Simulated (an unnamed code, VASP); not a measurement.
## Two plane-wave programs on Ga

```
CELL_PARAMETERS angstrom
2.22276 -3.73830 0.00000
2.22276 3.73830 0.00000
0.00000 0.00000 4.42712
ATOMIC_POSITIONS crystal
Ga 0.65606 0.34394 0.41419
Ga 0.84394 0.15606 0.91419
Ga 0.34394 0.65606 0.58581
Ga 0.15606 0.84394 0.08581
```

Alike in both runs: functional LDA; k mesh 12 × 12 × 8; occupations fermi-dirac, width 0.15 eV; no spin polarisation.

The unnamed code relaxed the structure, and its values are those at the end. VASP's run is a single point on that final structure, the one shown.

```csv
,VASP,unnamed code
version,VASP 6.6.1,unnamed code
potentials or method,"VASP PAW LDA potentials, release 64 (Ga_d)","scalar-relativistic, plane waves, PAW"
plane-wave cutoff (eV),520,420
valence electrons in the cell,52,52
```

|  | VASP | unnamed code | unnamed code less VASP |
| --- | --- | --- | --- |
| gap on the k mesh at the Fermi level (eV) | none | none | - |
| pressure (GPa) | 0.2 | 0.0 | -0.25 |

The unnamed code warns that its potentials were made for another functional, while VASP's fit it. LDA's correlation is that of Perdew and Zunger in VASP and of Perdew and Wang (1992) in the unnamed code. A gap of «none» marks a metal or a gap that the smearing closes.

Run times:

|  | unnamed code | VASP |
| --- | --- | --- |
| wall time | 39 s | not given |
| run on | 5 threads | 1 core |
| processor | Intel Xeon at 2.3 GHz | Intel Xeon 6975P-C (Granite Rapids) |
| launch command | `dft run input.yaml --threads 5 --pin off --max-ram 6144MiB --backend cpu --events-out ev --progress --plain --runs-dir out` | `mpirun -np 1 vasp_std > vasp.out` |

Each run was timed once on a host shared with other jobs, which can slow it. The unnamed code's time covers its whole relaxation, of 6 steps. The unnamed code was a development build.
